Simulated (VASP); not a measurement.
# Ta2Sn in VASP: further runs

The runs below take Ta2Sn through single point, relaxation of cell and atoms, with PBE.

Program: VASP 6.6.1. These are calculated values, not measurements. Logs are shortened: lines on timing, memory, paths and dates and some standing lists are left out, and cuts for length are marked.

## (1) The cell of the first run

Symmetry: P-3m1, No. 164, trigonal system. Conventional cell: a = 4.791 Å, b = 4.791 Å, c = 2.926 Å, α = 90.00°, β = 90.00°, γ = 120.00°. Ta (site symmetry 3m) has 8 Ta at 2.90 to 3.45 Å and 6 Sn at 2.95 to 3.35 Å within 3.8 Å. Within 3.9 Å of Sn (site symmetry -3m) lie 2 Sn at 2.93 Å and 12 Ta at 2.95 to 3.35 Å.

The cell was generated, and may not be a known phase.

## (2) Single point, PBE

Contents of INCAR:

```
SYSTEM = Ta2Sn
ALGO     = Normal         ! electronic algorithm
EDIFF    = 1E-6           ! SCF threshold, eV
ENCUT    = 520            ! plane-wave cutoff, eV
GGA      = PE             ! functional
ISIF     = 2              ! what is computed and relaxed
ISMEAR   = 0              ! smearing method
LASPH    = .TRUE.         ! aspherical terms in the spheres
LCHARG   = .FALSE.        ! write CHGCAR
LREAL    = .FALSE.        ! projectors in reciprocal space
LWAVE    = .FALSE.        ! write WAVECAR
NBANDS   = 25             ! bands
NELM     = 60             ! most SCF steps
PREC     = Accurate       ! precision mode
SIGMA    = 0.1            ! smearing width, eV
```

Contents of KPOINTS:

```
k-points
0
G
  6 6 6
  0 0 0
```

Contents of POSCAR:

```
Ta2Sn
1.0
    4.7914628509     -0.0000000030      0.0000000000
   -2.3957314229      4.1495285517      0.0000000000
    0.0000000000      0.0000000000      2.9261590762
Ta Sn
2 1
Direct
    0.3333333333      0.6666666667      0.3516749168
    0.6666666667      0.3333333333      0.6483250832
    0.0000000000      0.0000000000      0.0000000000
```

Potentials or basis: VASP PAW PBE potentials, release 64 (Ta_pv, Sn_d).

Command:

```
$ cat potpaw_PBE.64/Ta_pv/POTCAR potpaw_PBE.64/Sn_d/POTCAR > POTCAR
$ mpirun -np 1 vasp_std > vasp.out
```

OUTCAR:

```text
SYSTEM = Ta2Sn
   EDIFF = 1E-6
   ENCUT = 520
   GGA = PE
   ISIF = 2
   ISMEAR = 0
   LASPH = .TRUE.
   LREAL = .FALSE.
   NELM = 60
   PREC = Accurate

 ion  position               nearest neighbor table
   1  0.333  0.667  0.352-   2 2.90   2 2.90   2 2.90   3 2.95   3 2.95   3 2.95   3 3.35   3 3.35
                             3 3.35   2 3.45   2 3.45   2 3.45
   2  0.667  0.333  0.648-   1 2.90   1 2.90   1 2.90   3 2.95   3 2.95   3 2.95   3 3.35   3 3.35
                             3 3.35   1 3.45   1 3.45   1 3.45
   3  0.000  0.000  0.000-   1 2.95   2 2.95   2 2.95   1 2.95   2 2.95   1 2.95   2 3.35   1 3.35
                             2 3.35   1 3.35   2 3.35   1 3.35

  LATTYP: Found a hexagonal cell.
 ALAT       =     4.7914628509
 C/A-ratio  =     0.6107026533

  Lattice vectors:

 A1 = (   4.7914628509,  -0.0000000030,   0.0000000000)
 A2 = (  -2.3957314229,   4.1495285517,   0.0000000000)
 A3 = (   0.0000000000,   0.0000000000,   2.9261590762)

Analysis of symmetry for initial positions (statically):
=====================================================================
 Subroutine PRICEL returns:
 Original cell was already a primitive cell.

 Routine SETGRP: Setting up the symmetry group for a
 hexagonal supercell.

 Subroutine GETGRP returns: Found 12 space group operations
 (whereof 12 operations were pure point group operations)
 out of a pool of 24 trial point group operations.

The static configuration has the point symmetry D_3d.

Analysis of symmetry for dynamics (positions and initial velocities):
=====================================================================
 Subroutine PRICEL returns:
 Original cell was already a primitive cell.

 Routine SETGRP: Setting up the symmetry group for a
 hexagonal supercell.

 Subroutine GETGRP returns: Found 12 space group operations
 (whereof 12 operations were pure point group operations)
 out of a pool of 24 trial point group operations.

The dynamic configuration has the point symmetry D_3d.

 Subroutine INISYM returns: Found 12 space group operations
 (whereof 12 operations are pure point group operations),
 and found     1 'primitive' translations

----------------------------------------------------------------------------------------

                                     Primitive cell

  volume of cell :      58.1788

  direct lattice vectors                    reciprocal lattice vectors
     4.791462851 -0.000000003  0.000000000     0.208704530  0.120495616  0.000000000
    -2.395731423  4.149528552  0.000000000     0.000000000  0.240991233  0.000000000
     0.000000000  0.000000000  2.926159076     0.000000000  0.000000000  0.341744920

  length of vectors
     4.791462851  4.791462851  2.926159076     0.240991233  0.240991233  0.341744920

  position of ions in fractional coordinates (direct lattice)
     0.333333333  0.666666667  0.351674917
     0.666666667  0.333333333  0.648325083
     0.000000000  0.000000000  0.000000000

  ion indices of the primitive-cell ions
   primitive index   ion index
                 1           1
                 2           2
                 3           3

----------------------------------------------------------------------------------------

 KPOINTS: k-points

Automatic generation of k-mesh.
 Grid dimensions read from file:
 generate k-points for:    6    6    6

 Generating k-lattice:

  Cartesian coordinates                     Fractional coordinates (reciprocal lattice)
     0.034784088  0.020082603  0.000000000     0.166666667  0.000000000  0.000000000
     0.000000000  0.040165205  0.000000000    -0.000000000  0.166666667  0.000000000
     0.000000000  0.000000000  0.056957487     0.000000000  0.000000000  0.166666667

  Length of vectors
     0.040165205  0.040165205  0.056957487

  Shift w.r.t. Gamma in fractional coordinates (k-lattice)
     0.000000000  0.000000000  0.000000000

 Subroutine IBZKPT returns following result:
 ===========================================

 Found     34 irreducible k-points:

 Following reciprocal coordinates:
            Coordinates               Weight
  0.000000  0.000000  0.000000      1.000000
  0.166667 -0.000000  0.000000      6.000000
  0.333333 -0.000000  0.000000      6.000000
  0.500000 -0.000000  0.000000      3.000000
  0.166667  0.166667  0.000000      6.000000
  0.333333  0.166667  0.000000     12.000000
[... 16 lines left out ...]
  0.500000 -0.000000  0.333333      6.000000
  0.166667  0.166667  0.333333     12.000000
 [... further k-points ...]
   k-points           NKPTS =     34   k-points in BZ     NKDIM =     34   number of bands    NBANDS=     25
   number of dos      NEDOS =    301   number of ions     NIONS =      3
   total plane-waves  NPLWV =  31104
   dimension x,y,z NGX =    36 NGY =   36 NGZ =   24
   dimension x,y,z NGXF=    72 NGYF=   72 NGZF=   48
   ions per type =               2   1
   NGX,Y,Z   is equivalent  to a cutoff of  12.49, 12.49, 13.64 a.u.
   NGXF,Y,Z  is equivalent  to a cutoff of  24.98, 24.98, 27.27 a.u.
 SYSTEM =  Ta2Sn
   PREC   = accura    normal or accurate (medium, high low for compatibility)
   ISTART =      0    job   : 0-new  1-cont  2-samecut
   ICHARG =      2    charge: 1-file 2-atom 10-const
   ISPIN  =      1    spin polarized calculation?
   LNONCOLLINEAR =      F non collinear calculations
   LSORBIT =      F    spin-orbit coupling
   LASPH  =      T    aspherical Exc in radial PAW
   ENCUT  =  520.0 eV  38.22 Ry    6.18 a.u.   8.91  8.91  5.44*2*pi/ulx,y,z
   NELM   =     60;   NELMIN=  2; NELMDL= -5     # of ELM steps
   EDIFF  = 0.1E-05   stopping-criterion for ELM
   LREAL  =      F    real-space projection
   EDIFFG = 0.1E-04   stopping-criterion for IOM
   NSW    =      0    number of steps for IOM
   IBRION =     -1    ionic relax: 0-MD 1-quasi-New 2-CG
   NFREE  =      0    steps in history (QN), initial steepest desc. (CG)
   ISIF   =      2    stress and relaxation
   ISYM   =      2    0-nonsym 1-usesym 2-fastsym
   POTIM  = 0.5000    time-step for ionic-motion
   TEBEG  =    0.0;   TEEND  =   0.0 temperature during run
   PSTRESS=    0.0 pullay stress
   NELECT =      36.0000    total number of electrons
   NUPDOWN=      -1.0000    fix difference up-down
   EMIN   =  10.00;   EMAX   =-10.00  energy-range for DOS
   EFERMI =   0.00;   METHOD = LEGACY
   ISMEAR =     0;   SIGMA  =   0.10  broadening in eV -4-tet -1-fermi 0-gaus
   EFERMI_NEDOS =   21; number of points for ismear=-14 and -15
   IALGO  =     38    algorithm
   IMIX   =      4    mixing-type and parameters
     AMIX     =   0.40;   BMIX     =  1.00
     AMIX_MAG =   1.60;   BMIX_MAG =  1.00
  volume/ion in A,a.u.               =      19.39       130.87
  Fermi-wavevector in a.u.,A,eV,Ry     =   1.395042  2.636248 26.478885  1.946143
  Thomas-Fermi vector in A             =   2.518533
   LORBIT       =      0    0 simple, 1 ext, 2 COOP (PROOUT), +10 PAW based schemes
   GGA     = PE    functional components
   LHFCALC =     F    Hartree Fock is set to
   AEXX    =    0.0000 exact exchange contribution
   IVDW    =     0    specifies the selected vdW correction
   LEPSILON=     F    determine dielectric tensor
   LRPA    =     F    only Hartree local field effects (RPA)
 non-spin polarized calculation
 Gauss-broadening in eV      SIGMA  =   0.10
  energy-cutoff  :      520.00
  volume of cell :       58.18
 maximum number of plane-waves:      1581
   NGX = 17   NGY = 17   NGZ = 11

 number of electron      36.0000000 magnetization

 Free energy of the ion-electron system (eV)
  ---------------------------------------------------
  ext. energy  EPLUGINS =         0.00000000
  ---------------------------------------------------
  free energy    TOTEN  =       -27.00153760 eV

  energy without entropy =      -26.99679418  energy(sigma->0) =      -26.99916589

 E-fermi :   7.7407     XC(G=0): -12.1727

 val. band max:        7.7403591456   @ k =   0.0000   0.1667   0.3333
 cond. band min:       7.8055520032   @ k =   0.3333   0.3333   0.1667
 fundamental gap:      0.0651928576
 Fermi energy:         7.7407414786

 k-point     1 :       0.0000    0.0000    0.0000
  band No.  band energies     occupation
      1     -26.6187      2.00000
      2     -26.6187      2.00000
      3     -26.1607      2.00000
      4     -26.1607      2.00000
      5     -25.9888      2.00000
      6     -25.9396      2.00000
[... 17 lines left out ...]
     24      13.1798      0.00000
     25      13.1798      0.00000

 k-point     2 :       0.1667   -0.0000    0.0000
  band No.  band energies     occupation
      1     -26.6305      2.00000
      2     -26.6000      2.00000
      3     -26.1914      2.00000
      4     -26.1482      2.00000
      5     -25.9785      2.00000
      6     -25.9403      2.00000
[... 17 lines left out ...]
     24      12.2921      0.00000
     25      12.3076      0.00000

 k-point     3 :       0.3333   -0.0000    0.0000
  band No.  band energies     occupation
      1     -26.6525      2.00000
      2     -26.5568      2.00000
      3     -26.2538      2.00000
      4     -26.1249      2.00000
      5     -25.9616      2.00000
      6     -25.9424      2.00000
[... 17 lines left out ...]
     24      11.5254      0.00000
     25      12.2542      0.00000

 k-point     4 :       0.5000   -0.0000    0.0000
  band No.  band energies     occupation
      1     -26.6628      2.00000
      2     -26.5298      2.00000
      3     -26.2889      2.00000
      4     -26.1140      2.00000
      5     -25.9525      2.00000
      6     -25.9455      2.00000
[... 17 lines left out ...]
     24      11.5218      0.00000
     25      12.7157      0.00000
[... 477 lines left out ...]
 k-point    22 :      -0.0000    0.3333    0.3333
  band No.  band energies     occupation
      1     -26.5797      2.00000
      2     -26.5573      2.00000
      3     -26.4770      2.00000
      4     -26.3537      2.00000
      5     -26.1580      2.00000
      6     -26.1147      2.00000
[... 17 lines left out ...]
     24      11.7616      0.00000
     25      13.6971      0.00000

 k-point    23 :       0.5000   -0.0000    0.3333
  band No.  band energies     occupation
      1     -26.5781      2.00000
      2     -26.5661      2.00000
      3     -26.5008      2.00000
      4     -26.3186      2.00000
      5     -26.1717      2.00000
      6     -26.1057      2.00000
[... 17 lines left out ...]
     24      12.2436      0.00000
     25      13.1600      0.00000

 k-point    24 :       0.1667    0.1667    0.3333
  band No.  band energies     occupation
      1     -26.5738      2.00000
      2     -26.5568      2.00000
      3     -26.4650      2.00000
      4     -26.3690      2.00000
      5     -26.1596      2.00000
      6     -26.1161      2.00000
[... 17 lines left out ...]
     24      11.8152      0.00000
     25      12.2625      0.00000

 [... further k-points ...]

------------------------ aborting loop because EDIFF is reached ----------------------------------------

  FORCE on cell =-STRESS in cart. coord.  units (eV):
  Direction    XX          YY          ZZ          XY          YZ          ZX
  --------------------------------------------------------------------------------------
  -------------------------------------------------------------------------------------
  Total       -0.0030641     -0.0030641      0.0109763      0.0000000      0.0000000     -0.0000000
  in kB       -0.0843810     -0.0843810      0.3022748      0.0000000      0.0000000     -0.0000000
  external PRESSURE =       0.0445042 kB  Pullay stress =       0.0000000 kB

 VOLUME and BASIS-vectors are now :
 -----------------------------------------------------------------------------
  energy-cutoff  :      520.00
  volume of cell :       58.18
      direct lattice vectors                 reciprocal lattice vectors
     4.791462851 -0.000000003  0.000000000     0.208704530  0.120495616  0.000000000
    -2.395731423  4.149528552  0.000000000     0.000000000  0.240991233  0.000000000
     0.000000000  0.000000000  2.926159076     0.000000000  0.000000000  0.341744920

 POSITION                                       TOTAL-FORCE (eV/Angst)
 -----------------------------------------------------------------------------------
      0.00000      2.76635      1.02906         0.000000     -0.000000     -0.013276
      2.39573      1.38318      1.89710        -0.000000      0.000000      0.013276
      0.00000      0.00000      0.00000        -0.000000     -0.000000      0.000000
 -----------------------------------------------------------------------------------
    total drift:                               -0.000000     -0.000000      0.000000

  FREE ENERGIE OF THE ION-ELECTRON SYSTEM (eV)
  ---------------------------------------------------
  free  energy   TOTEN  =       -27.0015376008 eV

  energy  without entropy=      -26.9967941808  energy(sigma->0) =      -26.99916589
```

Run time: 19 s. Hardware: 1 thread of Intel Xeon 6975P-C (Granite Rapids), shared host; peak memory 0.2 GiB.

What came out:

- Free energy: -27.0015 eV
- Pressure: 0.0 GPa
- Largest force: 0.013 eV/Å
- Band gap on the k mesh: zero (bands 18 and 19 overlap by 1.64 eV)

Forces in eV/Å, atoms in the order of the input:
```
Ta   0.000  0.000 -0.013
Ta   0.000  0.000  0.013
Sn   0.000  0.000  0.000
```

Levels at points of the mesh, in eV from the Fermi level:
| k point | band 15 | band 16 | band 17 | band 18 | band 19 | band 20 | band 21 | band 22 |
| --- | --- | --- | --- | --- | --- | --- | --- | --- |
| (0.00, 0.00, 0.00) | -2.53 | -2.42 | -0.39 | -0.39 | 1.34 | 2.78 | 2.78 | 3.26 |
| (0.50, 0.00, 0.00) | -3.08 | -1.29 | -0.97 | -0.68 | 1.91 | 2.62 | 2.70 | 2.96 |
| (0.00, 0.00, 0.50) | -2.70 | -2.58 | -2.58 | 1.30 | 1.30 | 2.73 | 3.48 | 3.48 |
| (0.50, 0.00, 0.50) | -2.83 | -1.57 | -0.84 | -0.53 | 0.55 | 0.77 | 1.64 | 2.91 |

Caveat: spin-orbit coupling is left out, which moves the levels of the heavy elements.

## (3) Single point, PBE

This run uses another cell than the first one, of 20.10 Å³/atom.

Contents of INCAR:

```
PREC = Accurate
ENCUT = 520
EDIFF = 1E-7
ISMEAR = 0
SIGMA = 0.1
LREAL = F
LASPH = T
NELM = 60
ALGO = Normal
ISIF = 2
LWAVE = F
LCHARG = F
GGA = PE
NBANDS = 25
```

Contents of KPOINTS:

```
Automatic mesh
0
Gamma
  6 6 6
```

Contents of POSCAR:

```
Ta2Sn
1.0
    4.6348235700      0.0000000000      0.0000000000
   -2.3174117800      4.0138749500      0.0000000000
    0.0000000000      0.0000000000      3.2415272900
Ta Sn
2 1
Direct
    0.3333333300      0.6666666700      0.4199999900
    0.6666666700      0.3333333300      0.5800000100
    0.0000000000      0.0000000000      0.0000000000
```

Potentials or basis: VASP PAW PBE potentials, release 64 (Ta_pv, Sn_d).

Command:

```
$ cat potpaw_PBE.64/Ta_pv/POTCAR potpaw_PBE.64/Sn_d/POTCAR > POTCAR
$ mpirun -np 1 vasp_std > vasp.out
```

Wall time 19 s (1 thread of Intel Xeon 6975P-C (Granite Rapids), shared host); peak memory 0.2 GiB.

Results (log left out):

```yaml
Free_energy: -26.3776 eV
Pressure: -1.4 GPa
Largest_force: 1.453 eV/Å
Band_gap_on_the_k_mesh: zero (bands 18 and 19 overlap by 0.78 eV)
```

Forces on the atoms (eV/Å):
```
Ta   0.000  0.000 -1.453
Ta   0.000  0.000  1.453
Sn   0.000  0.000  0.000
```

Stress tensor (GPa, compression positive):
```
  4.36   0.00   0.00
  0.00   4.36   0.00
  0.00   0.00 -13.06
```

Levels at points of the mesh, in eV from the Fermi level:
```tsv
k point	band 15	band 16	band 17	band 18	band 19	band 20	band 21	band 22
(0.00, 0.00, 0.00)	-2.19	-1.48	-0.14	-0.14	0.98	1.28	1.28	2.76
(0.50, 0.00, 0.00)	-2.66	-1.49	-0.91	-0.55	1.01	1.35	2.57	2.99
(0.00, 0.00, 0.50)	-2.33	-2.03	-2.03	0.35	0.35	2.08	2.08	3.15
(0.50, 0.00, 0.50)	-3.24	-2.14	-1.14	-0.84	1.01	1.52	2.71	3.33
```

Caveat: the stress differs along the axes, from -13 to 4 GPa; spin-orbit coupling is left out, which moves the levels of the heavy elements; forces of over 1 eV/Å act on the atoms, so gaps and moduli don't describe the material at rest.

(Part 1 of 3 ends here.)

The gap in the log of VASP goes by the Fermi energy; the results here count the filled bands.